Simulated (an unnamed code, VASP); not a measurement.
Two plane-wave programs on In2PN

```
CELL_PARAMETERS angstrom
3.86217 0.00000 0.00000
0.00000 3.86217 0.00000
0.00000 0.00000 5.42709
ATOMIC_POSITIONS crystal
N 0.00000 0.00000 0.00000
In 0.00000 0.50000 0.79175
In 0.50000 0.00000 0.20825
P 0.50000 0.50000 0.50000
```

Alike in both runs: task single point; functional r2SCAN; k mesh 4 × 4 × 4; occupations gaussian, width 0.05 eV; no spin polarisation.

```csv
,VASP,unnamed code
version,VASP 6.6.1,unnamed code
potentials or method,"VASP PAW PBE potentials, release 64 (N, In_d, P)",plane waves
plane-wave cutoff (eV),660,500
valence electrons in the cell,36,36
```

The unnamed code gave:

- pressure (GPa): 0.1
- rms of the force components (eV/Å): 0.014

**Question.** What did VASP give for the same quantities?

**Answer.** Pressure (GPa): 0.2; rms of the force components (eV/Å): 0.008.

VASP's potentials were made for PBE, not for r2SCAN.

The k mesh is coarse, so the values compare programs but aren't converged.

Cost of the runs:

|  | VASP | unnamed code |
| --- | --- | --- |
| wall time | not given | 4.5 s |
| run on | 1 core | 4 threads |
| processor | Intel Xeon 8259CL | Arm Neoverse N1 |
| launch command | `mpirun -np 1 vasp_std > vasp.out` | `dft run input.yaml --threads 4 --pin off --max-ram 3686MiB --backend cpu --events-out ev --progress --plain --runs-dir out` |

Each time is that of a single run on a host shared with other jobs, which can slow it. A time includes anything else that the run computed. The unnamed code was a development build.
